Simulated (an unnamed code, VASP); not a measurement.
# AlAs in VASP and in the unnamed code

INCAR

```
SYSTEM = AlAs
  ALGO = Normal
  EDIFF = 1E-6
  ENCUT = 500
  GGA = PS
  GGA_COMPAT = .FALSE.
  ISIF = 2
  ISMEAR = 0
  LASPH = .TRUE.
  LCHARG = .FALSE.
  LREAL = .FALSE.
  LWAVE = .FALSE.
  NBANDS = 11
  NELM = 120
  PREC = Accurate
  SIGMA = 0.01
```

File KPOINTS:

```
k-points
0
G
  10 10 10
  0 0 0
```

File POSCAR:

```
AlAs
1.0
    0.0000000000      2.8373140009      2.8373140009
    2.8373140009      0.0000000000      2.8373140009
    2.8373140009      2.8373140009      0.0000000000
Al As
1 1
Direct
    0.0000000000      0.0000000000      0.0000000000
    0.2500000000      0.2500000000      0.2500000000
```

Input for the unnamed code:

```yaml
crystal:
  lattice:
    - [0.0, 2.8373140009, 2.8373140009]
    - [2.8373140009, 0.0, 2.8373140009]
    - [2.8373140009, 2.8373140009, 0.0]
  atoms:
    - { symbol: Al, position: [0.0, 0.0, 0.0] }
    - { symbol: As, position: [0.25, 0.25, 0.25] }
basis:
  ecutwfc: 420
kpoints:
  mp_grid: { grid: [10, 10, 10] }
  band_path:
    path:
      - [0.0, 0.0, 0.0]
      - [0.0, 0.0, 0.0]
      - [0.0, 0.0, 0.0]
      - [0.0, 0.0, 0.0]
      - [0.0, 0.0, 0.0]
      - [0.0, 0.0, 0.0]
      - [0.0, 0.0, 0.0]
      - [0.0, 0.0, 0.0]
      - [0.0, 0.0, 0.0]
      - [0.0, 0.0, 0.0]
      - [0.0, 0.0, 0.0]
      - [0.0, 0.0, 0.0]
      - [0.0, 0.0, 0.0]
      - [0.0, 0.0, 0.0]
      - [0.0, 0.0, 0.0]
      - [0.0, 0.0, 0.0]
      - [0.0, 0.0, 0.0]
      - [0.0, 0.0, 0.0]
      - [0.0, 0.0, 0.0]
      - [0.0, 0.0, 0.0]
      - [0.0, 0.0, 0.0]
      - [0.0, 0.0, 0.0]
      - [0.0, 0.0, 0.0]
      - [0.0, 0.0, 0.0]
      - [0.0, 0.0, 0.0]
      - [0.0, 0.0, 0.0]
      - [0.3, 0.3, 0.0]
      - [0.3166666667, 0.3166666667, 0.0]
      - [0.3333333333, 0.3333333333, 0.0]
      - [0.35, 0.35, 0.0]
      - [0.3666666667, 0.3666666667, 0.0]
      - [0.3833333333, 0.3833333333, 0.0]
      - [0.4, 0.4, 0.0]
      - [0.4166666667, 0.4166666667, 0.0]
      - [0.4333333333, 0.4333333333, 0.0]
      - [0.45, 0.45, 0.0]
      - [0.4666666667, 0.4666666667, 0.0]
      - [0.4833333333, 0.4833333333, 0.0]
      - [0.5, 0.5, 0.0]
      - [0.5, 0.5, 0.5]
      - [0.5, 0.5, 0.5]
      - [0.5, 0.5, 0.5]
      - [0.5, 0.5, 0.5]
      - [0.5, 0.5, 0.5]
      - [0.5, 0.5, 0.5]
      - [0.5, 0.5, 0.5]
      - [0.5, 0.5, 0.5]
      - [0.5, 0.5, 0.5]
      - [0.5, 0.5, 0.5]
      - [0.5, 0.5, 0.5]
      - [0.5, 0.5, 0.5]
      - [0.5, 0.5, 0.5]
    npoints: 1
hamiltonian:
  xc: pbesol
scf:
  occupations: { method: fixed }
  n_extra_bands: 5
output:
  eigenvalues: true
```

Alike in both runs: task single point; functional PBEsol; k mesh 10 × 10 × 10; no spin polarisation.

|  | VASP | unnamed code |
| --- | --- | --- |
| version | VASP 6.6.1 | unnamed code |
| potentials or method | VASP PAW PBE potentials, release 64 (Al, As) | scalar-relativistic, plane waves, PAW |
| plane-wave cutoff (eV) | 500 | 420 |
| occupations | gaussian, width 0.01 eV | fixed |
| valence electrons in the cell | 8 | 18 |

The unnamed code gave:

| Property | Result |
| --- | --- |
| gap on the k mesh at the Fermi level (eV) | 1.34 |
| least direct gap on the mesh (eV) | 1.91 |

What did VASP give for the same quantities?

gap on the k mesh at the Fermi level (eV): 1.33; least direct gap on the mesh (eV): 1.92.

VASP's potentials were made for PBE, not for PBEsol. VASP's potentials hold 8 valence electrons a cell and the unnamed code's 18, so a difference there can come from the potentials and not from the codes.

Time and hardware:

|  | VASP | unnamed code |
| --- | --- | --- |
| wall time | not given | 2.9 s |
| run on | 1 core | 4 threads |
| processor | Intel Xeon 8259CL | AMD EPYC (Zen 3) |
| launch command | `mpirun -np 1 vasp_std > vasp.out` | `dft run input.yaml --threads 4 --pin off --max-ram 8192MiB --backend cpu --events-out ev --progress --plain --runs-dir out` |

Each run was timed once on a host shared with other jobs, which can slow it. A run may also have computed things that aren't shown. The unnamed code was a development build. These times show the scale of the cost.
